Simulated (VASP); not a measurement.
# Nb6N5 in VASP: relaxation of the atoms with PBE

Aim: the relaxation of the atoms of Nb6N5 with PBE.

Everything below comes from runs of VASP 6.6.1. Logs are shortened: lines on timing, memory, paths and dates and some standing lists are left out, and cuts for length are marked.

### 1 The cell of the first run

The cell holds a slab with vacuum, 11 atoms: a = 3.127 Å, b = 3.127 Å, c = 27.764 Å, α = 90.00°, β = 90.00°, γ = 120.00°.

### 2 Relaxation of the atoms, PBE

Input file INCAR:

```
SYSTEM = Nb6N5
PREC = Accurate ; ENCUT = 520
EDIFF = 1E-7 ; ISMEAR = 0
SIGMA = 0.1 ; LREAL = .FALSE.
LASPH = .TRUE. ; NELM = 120
ALGO = Normal ; ISIF = 2
LWAVE = .FALSE. ; LCHARG = .FALSE.
LDIPOL = .TRUE. ; IDIPOL = 3
DIPOL = 0.5 0.5 0.500 ; GGA = PE
IBRION = 2 ; NSW = 80
EDIFFG = -0.02 ; GGA_COMPAT = .FALSE.
NELMIN = 4 ; NELMDL = -8
KPAR = 4
```

Input file KPOINTS:

```
Automatic mesh
0
G
  12 12 1
  0 0 0
```

Input file POSCAR:

```
Nb6N5
1.0
    3.1265030847      0.0000000000      0.0000000000
   -1.5632515424      2.7076310964      0.0000000000
    0.0000000000      0.0000000000     27.7638953947
Nb N
6 5
Direct
    0.3333333333      0.6666666667      0.2701350042
    0.0000000000      0.0000000000      0.3620810025
    0.6666666667      0.3333333333      0.4540270008
    0.3333333333      0.6666666667      0.5459729992
    0.0000000000      0.0000000000      0.6379189975
    0.6666666667      0.3333333333      0.7298649958
    0.6666666667      0.3333333333      0.3161080034
    0.3333333333      0.6666666667      0.4080540017
    0.0000000000      0.0000000000      0.5000000000
    0.6666666667      0.3333333333      0.5919459983
    0.3333333333      0.6666666667      0.6838919966
```

Potentials or basis: VASP PAW PBE potentials, release 64 (Nb_sv, N).

On the command line:

```sh
> cat potpaw_PBE.64/Nb_sv/POTCAR potpaw_PBE.64/N/POTCAR > POTCAR
> mpirun -np 4 vasp_std > vasp.out
```

OUTCAR:

```text
SYSTEM = Nb6N5
   PREC = Accurate
   ENCUT = 520
   EDIFF = 1E-7
   ISMEAR = 0
   LREAL = .FALSE.
   LASPH = .TRUE.
   NELM = 120
   ISIF = 2
   GGA = PE
   IBRION = 2
   NSW = 80
   EDIFFG = -0.02
   NELMIN = 4
   NELMDL = -8

 ion  position               nearest neighbor table
   1  0.333  0.667  0.270-   7 2.21   7 2.21   7 2.21
   2  0.000  0.000  0.362-   7 2.21   7 2.21   7 2.21   8 2.21   8 2.21   8 2.21
   3  0.667  0.333  0.454-   8 2.21   8 2.21   8 2.21   9 2.21   9 2.21   9 2.21
   4  0.333  0.667  0.546-  10 2.21  10 2.21  10 2.21   9 2.21   9 2.21   9 2.21
   5  0.000  0.000  0.638-  11 2.21  11 2.21  11 2.21  10 2.21  10 2.21  10 2.21
   6  0.667  0.333  0.730-  11 2.21  11 2.21  11 2.21
   7  0.667  0.333  0.316-   2 2.21   2 2.21   2 2.21   1 2.21   1 2.21   1 2.21
   8  0.333  0.667  0.408-   3 2.21   3 2.21   3 2.21   2 2.21   2 2.21   2 2.21
   9  0.000  0.000  0.500-   3 2.21   4 2.21   3 2.21   4 2.21   3 2.21   4 2.21
  10  0.667  0.333  0.592-   4 2.21   4 2.21   4 2.21   5 2.21   5 2.21   5 2.21
  11  0.333  0.667  0.684-   5 2.21   5 2.21   5 2.21   6 2.21   6 2.21   6 2.21

  LATTYP: Found a hexagonal cell.
 ALAT       =     3.1265030847
 C/A-ratio  =     8.8801752765

  Lattice vectors:

 A1 = (   3.1265030847,   0.0000000000,   0.0000000000)
 A2 = (  -1.5632515424,   2.7076310964,   0.0000000000)
 A3 = (   0.0000000000,   0.0000000000,  27.7638953947)

Analysis of symmetry for initial positions (statically):
=====================================================================
 Subroutine PRICEL returns:
 Original cell was already a primitive cell.

 Routine SETGRP: Setting up the symmetry group for a
 hexagonal supercell.

 Subroutine GETGRP returns: Found 12 space group operations
 (whereof 12 operations were pure point group operations)
 out of a pool of 24 trial point group operations.

The static configuration has the point symmetry D_3d.

Analysis of symmetry for dynamics (positions and initial velocities):
=====================================================================
 Subroutine PRICEL returns:
 Original cell was already a primitive cell.

 Routine SETGRP: Setting up the symmetry group for a
 hexagonal supercell.

 Subroutine GETGRP returns: Found 12 space group operations
 (whereof 12 operations were pure point group operations)
 out of a pool of 24 trial point group operations.

The dynamic configuration has the point symmetry D_3d.

 Subroutine INISYM returns: Found 12 space group operations
 (whereof 12 operations are pure point group operations),
 and found     1 'primitive' translations

----------------------------------------------------------------------------------------

                                     Primitive cell

  volume of cell :     235.0330

  direct lattice vectors                    reciprocal lattice vectors
     3.126503085  0.000000000  0.000000000     0.319846158  0.184663265  0.000000000
    -1.563251542  2.707631096  0.000000000     0.000000000  0.369326531  0.000000000
     0.000000000  0.000000000 27.763895395     0.000000000  0.000000000  0.036018001

  length of vectors
     3.126503085  3.126503085 27.763895395     0.369326531  0.369326531  0.036018001

  position of ions in fractional coordinates (direct lattice)
     0.333333333  0.666666667  0.270135004
     0.000000000  0.000000000  0.362081002
     0.666666667  0.333333333  0.454027001
     0.333333333  0.666666667  0.545972999
     0.000000000  0.000000000  0.637918998
     0.666666667  0.333333333  0.729864996
     0.666666667  0.333333333  0.316108003
     0.333333333  0.666666667  0.408054002
     0.000000000  0.000000000  0.500000000
     0.666666667  0.333333333  0.591945998
     0.333333333  0.666666667  0.683891997

  ion indices of the primitive-cell ions
   primitive index   ion index
                 1           1
                 2           2
                 3           3
                 4           4
[... 39 lines left out ...]
  0.250000  0.000000  0.000000      6.000000
  0.333333 -0.000000  0.000000      6.000000
  0.416667  0.000000  0.000000      6.000000
[... 11 lines left out ...]
  0.333333  0.250000  0.000000     12.000000
  0.333333  0.333333  0.000000      2.000000
   k-points           NKPTS =     19   k-points in BZ     NKDIM =     19   number of bands    NBANDS=     61
   number of dos      NEDOS =    301   number of ions     NIONS =     11
   total plane-waves  NPLWV = 120960
   dimension x,y,z NGX =    24 NGY =   24 NGZ =  210
   dimension x,y,z NGXF=    48 NGYF=   48 NGZF=  420
   ions per type =               6   5
   NGX,Y,Z   is equivalent  to a cutoff of  12.76, 12.76, 12.57 a.u.
   NGXF,Y,Z  is equivalent  to a cutoff of  25.52, 25.52, 25.15 a.u.
 SYSTEM =  Nb6N5
   PREC   = accura    normal or accurate (medium, high low for compatibility)
   ISTART =      0    job   : 0-new  1-cont  2-samecut
   ICHARG =      2    charge: 1-file 2-atom 10-const
   ISPIN  =      1    spin polarized calculation?
   LNONCOLLINEAR =      F non collinear calculations
   LSORBIT =      F    spin-orbit coupling
   LASPH  =      T    aspherical Exc in radial PAW
   ENCUT  =  520.0 eV  38.22 Ry    6.18 a.u.   5.81  5.81 51.62*2*pi/ulx,y,z
   NELM   =    120;   NELMIN=  4; NELMDL= -8     # of ELM steps
   EDIFF  = 0.1E-06   stopping-criterion for ELM
   LREAL  =      F    real-space projection
   EDIFFG = -.2E-01   stopping-criterion for IOM
   NSW    =     80    number of steps for IOM
   IBRION =      2    ionic relax: 0-MD 1-quasi-New 2-CG
   NFREE  =      1    steps in history (QN), initial steepest desc. (CG)
   ISIF   =      2    stress and relaxation
   ISYM   =      2    0-nonsym 1-usesym 2-fastsym
   POTIM  = 0.5000    time-step for ionic-motion
   TEBEG  =    0.0;   TEEND  =   0.0 temperature during run
   PSTRESS=    0.0 pullay stress
   NELECT =     103.0000    total number of electrons
   NUPDOWN=      -1.0000    fix difference up-down
   EMIN   =  10.00;   EMAX   =-10.00  energy-range for DOS
   EFERMI =   0.00;   METHOD = LEGACY
   ISMEAR =     0;   SIGMA  =   0.10  broadening in eV -4-tet -1-fermi 0-gaus
   EFERMI_NEDOS =   21; number of points for ismear=-14 and -15
   IALGO  =     38    algorithm
   IMIX   =      4    mixing-type and parameters
     AMIX     =   0.40;   BMIX     =  1.00
     AMIX_MAG =   1.60;   BMIX_MAG =  1.00
  volume/ion in A,a.u.               =      21.37       144.19
  Fermi-wavevector in a.u.,A,eV,Ry     =   1.243496  2.349866 21.038441  1.546282
  Thomas-Fermi vector in A             =   2.377804
   LORBIT       =      0    0 simple, 1 ext, 2 COOP (PROOUT), +10 PAW based schemes
   GGA     = PE    functional components
   LHFCALC =     F    Hartree Fock is set to
   AEXX    =    0.0000 exact exchange contribution
   IVDW    =     0    specifies the selected vdW correction
   LEPSILON=     F    determine dielectric tensor
   LRPA    =     F    only Hartree local field effects (RPA)
 conjugate gradient relaxation of ions
 non-spin polarized calculation
 Gauss-broadening in eV      SIGMA  =   0.10
  energy-cutoff  :      520.00
  volume of cell :      235.03
 maximum number of plane-waves:      6364
 NGX is ok and might be reduce to    24

--------------------------------------- Ionic step        1  -------------------------------------------

 number of electron     102.9999995 magnetization

 Free energy of the ion-electron system (eV)
  ---------------------------------------------------
  ext. energy  EPLUGINS =         0.00000000
  ---------------------------------------------------
  free energy    TOTEN  =      -110.33680072 eV

  energy without entropy =     -110.29696203  energy(sigma->0) =     -110.31688137

------------------------ aborting loop because EDIFF is reached ----------------------------------------

  FORCE on cell =-STRESS in cart. coord.  units (eV):
  Direction    XX          YY          ZZ          XY          YZ          ZX
  --------------------------------------------------------------------------------------
  -------------------------------------------------------------------------------------
  Total       -5.0934129     -5.0934129     -4.1463070      0.0000000      0.0000000      0.0000000
  in kB      -34.7208793    -34.7208793    -28.2646287      0.0000000      0.0000000      0.0000000
  external PRESSURE =     -32.5687958 kB  Pullay stress =       0.0000000 kB
[... 302 lines left out ...]
--------------------------------------- Ionic step        8  -------------------------------------------

 number of electron     102.9999991 magnetization

 dipolmoment           0.000000      0.000000      0.000000 electrons x Angstroem

------------------------ aborting loop because EDIFF is reached ----------------------------------------

  FORCE on cell =-STRESS in cart. coord.  units (eV):
  Direction    XX          YY          ZZ          XY          YZ          ZX
  --------------------------------------------------------------------------------------
  -------------------------------------------------------------------------------------
  Total       -2.0340961     -2.0340961      0.1169303      0.0000000      0.0000000     -0.0000000
  in kB      -13.8660672    -13.8660672      0.7970926      0.0000000      0.0000000     -0.0000000
  external PRESSURE =      -8.9783473 kB  Pullay stress =       0.0000000 kB
[... 32 lines left out ...]
--------------------------------------- Ionic step        9  -------------------------------------------

 number of electron     102.9999991 magnetization

 dipolmoment           0.000000      0.000000     -0.000000 electrons x Angstroem

 Free energy of the ion-electron system (eV)
  ---------------------------------------------------
  ext. energy  EPLUGINS =         0.00000000
  ---------------------------------------------------
  free energy    TOTEN  =      -110.53477418 eV

  energy without entropy =     -110.49988635  energy(sigma->0) =     -110.51733026

 E-fermi :   5.0365     XC(G=0):  -7.8249

 val. band max:        5.0189019051   @ k =   0.1667   0.0833   0.0000
 cond. band min:       5.0415846475   @ k =   0.2500   0.2500   0.0000
 fundamental gap:      0.0226827424
 Fermi energy:         5.0365354051

 k-point     1 :       0.0000    0.0000    0.0000
  band No.  band energies     occupation
      1     -51.3687      2.00000
      2     -51.3659      2.00000
      3     -51.2610      2.00000
      4     -51.2009      2.00000
      5     -50.5596      2.00000
      6     -50.5596      2.00000
[... 1205 lines left out ...]
     60       7.0362      0.00000
     61       7.3392      0.00000

------------------------ aborting loop because EDIFF is reached ----------------------------------------

 vacuum level on the upper side and lower side of the slab       (xc-potential included)        -0.131        -0.131

  FORCE on cell =-STRESS in cart. coord.  units (eV):
  Direction    XX          YY          ZZ          XY          YZ          ZX
  --------------------------------------------------------------------------------------
  -------------------------------------------------------------------------------------
  Total       -2.0548649     -2.0548649      0.1326876      0.0000000      0.0000000     -0.0000000
  in kB      -14.0076444    -14.0076444      0.9045073      0.0000000      0.0000000     -0.0000000
  external PRESSURE =      -9.0369272 kB  Pullay stress =       0.0000000 kB
[... 26 lines left out ...]
  FREE ENERGIE OF THE ION-ELECTRON SYSTEM (eV)
  ---------------------------------------------------
  free  energy   TOTEN  =      -110.5347741772 eV

  energy  without entropy=     -110.4998863508  energy(sigma->0) =     -110.51733026

 reached required accuracy - stopping structural energy minimisation

 vacuum level on the upper side and lower side of the slab         9.712         9.712
```

It took 15 min on 4 MPI ranks of Intel Xeon Platinum 8375C at 2.90GHz (Ice Lake), shared host; peak memory 0.47 GiB.

What came out:

| Quantity | Value |
| --- | --- |
| Free energy | -110.5348 eV |
| Energy gained by relaxing | 18.0 meV/atom |
| Ionic steps | 9 |
| Largest force after relaxing | 0.014 eV/Å |
| Band gap on the k mesh | zero (an odd number of electrons rules out a gap without spin polarisation) |

Forces on the atoms (eV/Å):
```
Nb   0.000  0.000 -0.004
Nb   0.000  0.000 -0.004
Nb   0.000  0.000 -0.010
Nb   0.000  0.000  0.010
Nb   0.000  0.000  0.004
Nb   0.000  0.000  0.004
N    0.000  0.000 -0.008
N    0.000  0.000 -0.014
N    0.000  0.000  0.000
N    0.000  0.000  0.014
N    0.000  0.000  0.008
```

The path:
| step | energy change (eV) | largest force (eV/Å) | pressure (GPa) |
| --- | --- | --- | --- |
| 1 | 0.0000 | 1.1627 | -3.26 |
| 2 | -0.1446 | 0.5083 | -2.18 |
| 3 | -0.1604 | 0.4168 | -1.60 |
| 4 | -0.1919 | 0.1944 | -1.11 |
| 5 | -0.1967 | 0.1018 | -0.82 |
| 6 | -0.1968 | 0.0969 | -0.78 |
| 7 | -0.1979 | 0.0234 | -0.90 |
| 8 | -0.1979 | 0.0230 | -0.90 |
| 9 | -0.1980 | 0.0143 | -0.90 |

Final structure:
```
Nb N
1.0
     3.12650    0.00000    0.00000
    -1.56325    2.70763    0.00000
     0.00000    0.00000   27.76390
Nb N
6 5
Direct
  0.33333 0.66667 0.27408
  0.00000 0.00000 0.36068
  0.66667 0.33333 0.45407
  0.33333 0.66667 0.54593
  0.00000 0.00000 0.63932
  0.66667 0.33333 0.72592
  0.66667 0.33333 0.31425
  0.33333 0.66667 0.40653
  0.00000 0.00000 0.50000
  0.66667 0.33333 0.59347
  0.33333 0.66667 0.68575
```

Levels at points of the mesh, in eV from the Fermi level:
```csv
k point,band 48,band 49,band 50,band 51,band 52,band 53,band 54,band 55
"(0.00, 0.00, 0.00)",-1.34,-1.34,-1.14,-0.90,-0.89,-0.60,-0.60,-0.43
"(0.50, 0.00, 0.00)",-0.63,-0.21,-0.18,0.77,1.33,1.40,1.48,1.52
```

Caveat: an odd number of electrons without spin polarisation forces a metal; a magnetic or distorted state may lie lower.

The gap in the log of VASP goes by the Fermi energy; the results here count the filled bands.